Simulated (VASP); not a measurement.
Set up this calculation in VASP 6.6.1, as the native input.

```
Task                   : relaxation of cell and atoms
Functional             : PBE
Potentials or basis    : VASP PAW PBE potentials, release 64 (Zr_sv, B_h)
Cutoff                 : 1230 eV
k mesh                 : 6 × 6 × 4
Occupations            : gaussian, width 0.1 eV
Spin                   : no spin polarisation
Dipole correction      : no
Further INCAR settings : ALGO = Normal; EDIFF = 1e-07; IBRION = 2; EDIFFG = -0.04; NSW = 90; ISIF = 3
```

The structure of Zr2B3 lies in POSCAR:

```
Zr2B3
1.0
    3.3523267473      0.0000000000      0.0000000000
   -1.6761633736      2.9032001249      0.0000000000
    0.0000000000      0.0000000000      5.2156758784
Zr B
2 3
Direct
    0.3333333333      0.6666666667      0.2450000000
    0.6666666667      0.3333333333      0.7550000000
    0.0000000000      0.0000000000      0.0000000000
    0.3333333333      0.6666666667      0.6450000000
    0.6666666667      0.3333333333      0.3550000000
```

The input as run:

INCAR

```
SYSTEM = Zr2B3
PREC     = Accurate       ! precision mode
ENCUT    = 1230           ! plane-wave cutoff, eV
EDIFF    = 1E-7           ! SCF threshold, eV
ISMEAR   = 0              ! smearing method
SIGMA    = 0.1            ! smearing width, eV
LREAL    = .False.        ! projectors in reciprocal space
LASPH    = .True.         ! aspherical terms in the spheres
NELM     = 120            ! most SCF steps
ALGO     = Normal         ! electronic algorithm
ISIF     = 3              ! what is computed and relaxed
LWAVE    = .False.        ! write WAVECAR
LCHARG   = .False.        ! write CHGCAR
GGA      = PE             ! functional
IBRION   = 2              ! ionic algorithm
NSW      = 90             ! ionic steps
EDIFFG   = -0.04          ! ionic threshold
GGA_COMPAT= .False.      
NELMIN   = 4
```

KPOINTS

```
Automatic mesh
0
Gamma
  6 6 4
  0 0 0
```

Potentials or basis: VASP PAW PBE potentials, release 64 (Zr_sv, B_h).

Launch:

```sh
$ cat potpaw_PBE.64/Zr_sv/POTCAR potpaw_PBE.64/B_h/POTCAR > POTCAR
$ mpirun -np 1 vasp_std > vasp.out
```

Results of the run:

```
Relaxed volume                        : 13.62 Å³/atom
Relaxed cell                          : a = 3.974 Å, b = 3.974 Å, c = 4.979 Å, α = 90.00°, β = 90.00°, γ = 120.00°
Space group after relaxing (to 0.1 Å) : P-3m1 (No. 164)
Energy gained by relaxing             : 1195.9 meV/atom
Ionic steps                           : 29
Pressure after relaxing               : -0.1 GPa
Largest force after relaxing          : 0.035 eV/Å
Band gap on the k mesh                : zero (an odd number of electrons rules out a gap without spin polarisation)
```

Caveat: the k points lie up to 0.32 Å⁻¹ apart in the final cell, too coarse for converged energies and pressures of a metal; the volume moved by over 15 % at a fixed basis, so the end points are rough; an odd number of electrons without spin polarisation forces a metal; a magnetic or distorted state may lie lower.

Run time: 35 min on 1 thread of Intel(R) Xeon(R) Platinum 8375C CPU @ 2.90GHz (Ice Lake), with other jobs on the host, peak memory 0.37 GiB.
